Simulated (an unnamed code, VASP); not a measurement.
## Two plane-wave programs on ZnInGaO4

```
CELL_PARAMETERS angstrom
1.68771 0.97440 8.75652
-1.68771 0.97440 8.75652
0.00000 -1.94880 8.75652
ATOMIC_POSITIONS crystal
Zn 0.21875 0.21875 0.21875
In 0.00307 0.00307 0.00307
Ga 0.78710 0.78710 0.78710
O 0.29520 0.29520 0.29520
O 0.71137 0.71137 0.71137
O 0.12102 0.12102 0.12102
O 0.86348 0.86348 0.86348
```

Alike in both runs: task single point; functional r2SCAN; k mesh 8 × 8 × 8; no spin polarisation.

|  | VASP | unnamed code |
| --- | --- | --- |
| version | VASP 6.6.1 | unnamed code |
| potentials or method | VASP PAW PBE potentials, release 64 (Zn, In_d, Ga_d, O) | plane waves, PAW |
| plane-wave cutoff (eV) | 520 | 500 |
| occupations | gaussian, width 0.01 eV | fixed |
| valence electrons in the cell | 62 | 62 |

The unnamed code gave:

```
gap on the k mesh at the Fermi level (eV)                     : 1.51
pressure (GPa)                                                : -9.4
traceless stress, the component that is largest in VASP (GPa) : 0.11
rms of the force components (eV/Å)                            : 0.052
```

Which values does VASP return?

gap on the k mesh at the Fermi level (eV): 1.50; pressure (GPa): -8.4; traceless stress, the component that is largest in VASP (GPa): 0.04; rms of the force components (eV/Å): 0.046.

VASP's potentials were made for PBE, not for r2SCAN. Atom by atom the forces differ by 0.010 eV/Å (rms over components).

Cost of the runs:

- unnamed code: 21 s of wall time on 2 threads of an Arm Neoverse V2, started by `dft run input.yaml --threads 2 --pin off --max-ram 3686MiB --backend cpu --events-out ev --progress --plain --runs-dir out`.

Each run was timed once on a host shared with other jobs, which can slow it. A time includes anything else that the run computed. The unnamed code was a development build.
